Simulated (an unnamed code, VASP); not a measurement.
**One calculation of Al4C, two programs**

The input INCAR:

```
PREC = Accurate
ENCUT = 600
EDIFF = 1E-6
ISMEAR = 0
SIGMA = 0.2
LREAL = False
LASPH = True
NELM = 80
ALGO = Normal
ISIF = 3
LWAVE = False
LCHARG = False
GGA = PE
IBRION = 2
NSW = 80
EDIFFG = -0.025
```

File KPOINTS:

```
Automatic mesh
0
Gamma
  9 9 2
```

Contents of POSCAR:

```
Al4C
1.0
    3.0881465145     -0.0254289747      0.0589166883
   -1.5660953953      2.7062321005     -0.0199777820
    0.3428858651      0.0637110431     17.2929314342
Al C
8 2
Direct
    0.3087905483      0.6701372205      0.4444010719
    0.3442701371      0.6825174233      0.9422788978
    0.2846753723      0.6474315350      0.1838182606
    0.3458063225      0.6895424930      0.6901753964
    0.6956653671      0.3451787352      0.0598938766
    0.6623920112      0.3482747430      0.5586283471
    0.6714120291      0.3116018963      0.3162659569
    0.6695323376      0.3211446325      0.8102070787
    1.0281687697      0.0177441351      0.4972699577
   -0.0107128950     -0.0335728138      0.9970611563
```

Input for the unnamed code:

```yaml
crystal:
  lattice:
    - [3.0881465145, -0.0254289747, 0.0589166883]
    - [-1.5660953953, 2.7062321005, -0.019977782]
    - [0.3428858651, 0.0637110431, 17.2929314342]
  atoms:
    - { symbol: Al, position: [0.3087905483, 0.6701372205, 0.4444010719] }
    - { symbol: Al, position: [0.3442701371, 0.6825174233, 0.9422788978] }
    - { symbol: Al, position: [0.2846753723, 0.647431535, 0.1838182606] }
    - { symbol: Al, position: [0.3458063225, 0.689542493, 0.6901753964] }
    - { symbol: Al, position: [0.6956653671, 0.3451787352, 0.0598938766] }
    - { symbol: Al, position: [0.6623920112, 0.348274743, 0.5586283471] }
    - { symbol: Al, position: [0.6714120291, 0.3116018963, 0.3162659569] }
    - { symbol: Al, position: [0.6695323376, 0.3211446325, 0.8102070787] }
    - { symbol: C, position: [1.0281687697, 0.0177441351, 0.4972699577] }
    - { symbol: C, position: [-0.010712895, -0.0335728138, 0.9970611563] }
basis:
  ecutwfc: 420
kpoints:
  mp_grid: { grid: [9, 9, 2] }
hamiltonian:
  xc: pbe
scf:
  occupations: { method: gaussian, width: 0.2 }
  lower_state_search: "off"
output:
  forces: true
  stress: true
  eigenvalues: true
relax:
  adjacent_minimum: "off"
  f_tol: 0.025
  max_steps: 60
  cell: { stress_tol: 0.25 }
```

Change from the starting cell: cell x2, atoms moved at random (sigma 0.05 Å) and cell strained at random (1.5 %), then relaxed without symmetry.

Alike in both runs: task relaxation of cell and atoms; functional PBE; k mesh 9 × 9 × 2; occupations gaussian, width 0.2 eV; no spin polarisation.

|  | VASP | unnamed code |
| --- | --- | --- |
| version | VASP 6.6.1 | unnamed code |
| potentials or method | VASP PAW PBE potentials, release 64 (Al, C), cutoff 600 eV | scalar-relativistic, plane waves, PAW |
| valence electrons in the cell | 32 | 32 |

VASP gave:

```
gap on the k mesh at the Fermi level, each at its own relaxed structure (eV) : none
relaxed volume (Å³/atom)                                                     : 14.43
relaxed cell length with the largest relative difference (Å)                 : 3.073
```

Question: Estimate the unnamed code's values.

Answer: gap on the k mesh at the Fermi level, each at its own relaxed structure (eV): none; relaxed volume (Å³/atom): 14.43; relaxed cell length with the largest relative difference (Å): 3.074.

A gap of «none» marks a metal or a gap that the smearing closes.

How long it took:

- unnamed code: 80 s of wall time on 1 thread of an Intel Xeon 6975P-C (Granite Rapids), started by `dft run input.yaml --threads 1 --pin off --max-ram 2048MiB --backend cpu --events-out ev --progress --plain --runs-dir out`.

Each run was timed once on a shared host, so it is rough. The unnamed code's time covers its whole relaxation, of 6 steps. The unnamed code was a development build.
